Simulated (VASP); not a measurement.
Here is a VASP 6.6.1 calculation.

File POSCAR:

```
MgSe
1.0
    4.2228066797      0.0000000000      0.0000000000
   -2.1114033399      3.6570578599      0.0000000000
    0.0000000000      0.0000000000      6.8121621363
Mg Se
2 2
Direct
    0.3333333333      0.6666666667     -0.0019100016
    0.6666666667      0.3333333333      0.4980899984
    0.3333333333      0.6666666667      0.3769100016
    0.6666666667      0.3333333333      0.8769100016
```

File INCAR.step1:

```
SYSTEM = MgSe
ALGO = Normal
EDIFF = 1E-5
ENCUT = 520
GGA = PE
GGA_COMPAT = .False.
ISIF = 2
ISMEAR = 0
LASPH = .True.
LCHARG = .False.
LREAL = .False.
LWAVE = .True.
NBANDS = 16
NELM = 120
PREC = Accurate
SIGMA = 0.01
```

File INCAR.step2:

```
SYSTEM = MgSe
ALGO = Normal
EDIFF = 1E-6
ENCUT = 520
GGA = PE
GGA_COMPAT = .False.
HFSCREEN = 0.2079
ISIF = 2
ISMEAR = 0
ISTART = 1
LASPH = .True.
LCHARG = .False.
LHFCALC = .True.
LREAL = .False.
LWAVE = .False.
NBANDS = 16
NELM = 120
PREC = Accurate
PRECFOCK = Normal
SIGMA = 0.01
```

File KPOINTS:

```
k-points
0
Gamma
  6 6 4
  0 0 0
```

Potentials or basis: VASP PAW PBE potentials, release 64 (Mg, Se).

The run is started by

```sh
$ cat potpaw_PBE.64/Mg/POTCAR potpaw_PBE.64/Se/POTCAR > POTCAR
$ cp INCAR.step1 INCAR
$ mpirun -np 1 vasp_std > vasp.out
$ cp INCAR.step2 INCAR
$ mpirun -np 1 vasp_std > vasp.out
```

(1) Estimate the band gap on the k mesh.

(2) Estimate the pressure.

Answers

(1) 3.62 eV.

(2) -0.1 GPa.

Caveat: the PAW data sets were made with another functional, which shifts forces and pressure a little.

The HSE06 single point behind this (4 atoms in its input) took 90 min on one MPI rank of Intel Xeon 8259CL. The host was shared with other jobs, which can slow a run.
